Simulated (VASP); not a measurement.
Wanted: the native input for a VASP 6.6.1 run.

| Property | Result |
| --- | --- |
| Task | single point |
| Functional | PBE |
| Potentials or basis | VASP PAW PBE potentials, release 64 (Ga_d, Te, Pd) |
| Cutoff | 500 eV |
| k mesh | 4 × 4 × 4 |
| Occupations | gaussian, width 0.1 eV |
| Spin | collinear spin |
| Starting moments | [0.0, 0.0, 0.0, 0.0, 1.0] μB |
| Dipole correction | no |
| Further INCAR settings | ALGO = Normal; EDIFF = 1e-06; NBANDS = 36 |

The structure of Ga2Te2Pd lies in POSCAR:

```
Ga2Te2Pd
1.0
    5.3625094265      0.0000000000      0.0000000000
    0.0000000000      5.3625094265      0.0000000000
    0.0000000000      0.0000000000      5.1293353384
Ga Te Pd
2 2 1
Direct
    0.0000000000      0.0000000000      0.1820243896
    0.0000000000      0.0000000000      0.6757694052
    0.5000000000      0.0000000000      0.9390239082
    0.0000000000      0.5000000000      0.9390239082
    0.5000000000      0.5000000000      0.8731794087
```

The cell was generated, and may not be a known phase.

One way to write it, as run:

INCAR

```
PREC     = Accurate       # precision mode
ENCUT    = 500            # plane-wave cutoff, eV
EDIFF    = 1E-6           # SCF threshold, eV
ISMEAR   = 0              # smearing method
SIGMA    = 0.1            # smearing width, eV
LREAL    = F              # projectors in reciprocal space
LASPH    = T              # aspherical terms in the spheres
NELM     = 200            # most SCF steps
ALGO     = Normal         # electronic algorithm
ISIF     = 2              # what is computed and relaxed
LWAVE    = F              # write WAVECAR
LCHARG   = T              # write CHGCAR
ISPIN    = 2              # spin polarisation
MAGMOM   = 0 0 0 0 1      # initial moments
LORBIT   = 11             # projections on sites
LMAXMIX  = 4              # l up to which the mixer works
GGA      = PE             # functional
LELF     = T              # ELF
LVHAR    = T            
NBANDS   = 36             # bands
GGA_COMPAT= F
```

KPOINTS

```
regular mesh
0
Gamma
  4 4 4
```

Potentials or basis: VASP PAW PBE potentials, release 64 (Ga_d, Te, Pd).

Run with:

```bash
$ cat potpaw_PBE.64/Ga_d/POTCAR potpaw_PBE.64/Te/POTCAR potpaw_PBE.64/Pd/POTCAR > POTCAR
$ mpirun -np 1 vasp_std > vasp.out
```

It gave:

The pressure is 0.1 GPa, the largest force is 0.027 eV/Å and the band gap on the k mesh is zero (filled and empty bands overlap). The net moment is 0.00 μB per cell and the valence electrons inside the program's atomic spheres are Ga 11.53, 11.51; Te 3.35; Pd 9.40.

Caveat: spin-orbit coupling is left out, which moves the levels of the heavy elements.

Wall time 5.8 min on 1 thread of Oxide Virtual Turin-like Processor, with other jobs on the host, peak memory 0.33 GiB.
